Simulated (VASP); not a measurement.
**MgSe: single point with PBEsol**

MgSe:

```
Mg Se
1.0
    -0.03166    2.96655    2.96655
     2.96655   -0.03166    2.96655
     2.96655    2.96655   -0.03166
Mg Se
1 1
Direct
  0.99897 0.99897 0.99897
  0.25103 0.25103 0.25103
```

This cell differs from its parent crystal: strained cell.

```json
{"Program": "VASP 6.6.1", "Task": "single point", "Functional": "PBEsol", "Potentials or basis": "VASP PAW PBE potentials, release 64 (Mg, Se)", "Cutoff": "600 eV", "k mesh": "6 × 6 × 6", "Occupations": "gaussian, width 0.02 eV", "Spin": "no spin polarisation"}
```

```json
{"Pressure": "-0.7 GPa", "Band gap on the k mesh": "2.40 eV"}
```

Stress tensor (GPa, compression positive):
```
-0.65  0.24  0.24
 0.24 -0.65  0.24
 0.24  0.24 -0.65
```

Levels at points of the mesh, in eV from the valence-band top:
```
           k point  band 2  band 3  band 4  band 5  band 6  band 7
(0.00, 0.00, 0.00)   -0.09   -0.09    0.00    2.40    6.91    6.91
(0.50, 0.00, 0.00)   -3.29   -0.44   -0.38    4.06    6.76    6.86
(0.50, 0.50, 0.00)   -3.00   -1.22   -1.12    3.23    4.74   10.42
(0.50, 0.50, 0.50)   -3.25   -0.48   -0.48    3.97    6.69    6.69
```

Wall time 30 s on 1 thread of AMD EPYC 9R14 (Zen 4) (shared host), peak memory 0.18 GiB.

Caveat: the cell differs from its parent crystal (strained cell); the PAW data sets were made with another functional, which shifts forces and pressure a little.
